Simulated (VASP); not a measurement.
SiN, 4 atoms in the cell. The structure is orthorhombic, space group Immm (No. 71). Conventional cell: a = 3.081 Å, b = 3.847 Å, c = 7.428 Å, α = 90.00°, β = 90.00°, γ = 90.00°. Si (site symmetry mm2) has 4 N at 1.81 to 1.96 Å and 1 Si at 2.38 Å within 2.4 Å. N (site symmetry mm2) has 4 Si at 1.81 to 1.96 Å within 2.4 Å. 

```yaml
Program: VASP 6.6.1
Task: relaxation of cell and atoms
Functional: PBE
Potentials_or_basis: VASP PAW PBE potentials, release 64 (Si, N)
Cutoff: 600 eV
k_mesh: 12 × 12 × 12
Occupations: gaussian, width 0.02 eV
Spin: no spin polarisation
Dipole_correction: no
Further_INCAR_settings: ALGO = Normal; EDIFF = 1e-06; IBRION = 2; EDIFFG = -0.01; NSW = 100; ISIF = 3
```

Potentials or basis: VASP PAW PBE potentials, release 64 (Si, N).

Launch:

```console
$ cat potpaw_PBE.64/Si/POTCAR potpaw_PBE.64/N/POTCAR > POTCAR
$ mpirun -np 1 vasp_std > vasp.out
```

Hardware: 1 thread of Intel(R) Xeon(R) 6975P-C (Granite Rapids), on a shared host.

Q: Estimate the wall time of this run.

A: It took 2.8 min on 1 thread of Intel(R) Xeon(R) 6975P-C (Granite Rapids) (shared host), peak memory 0.33 GiB. Counts: scf iterations 23, k points 280, ion steps 3.
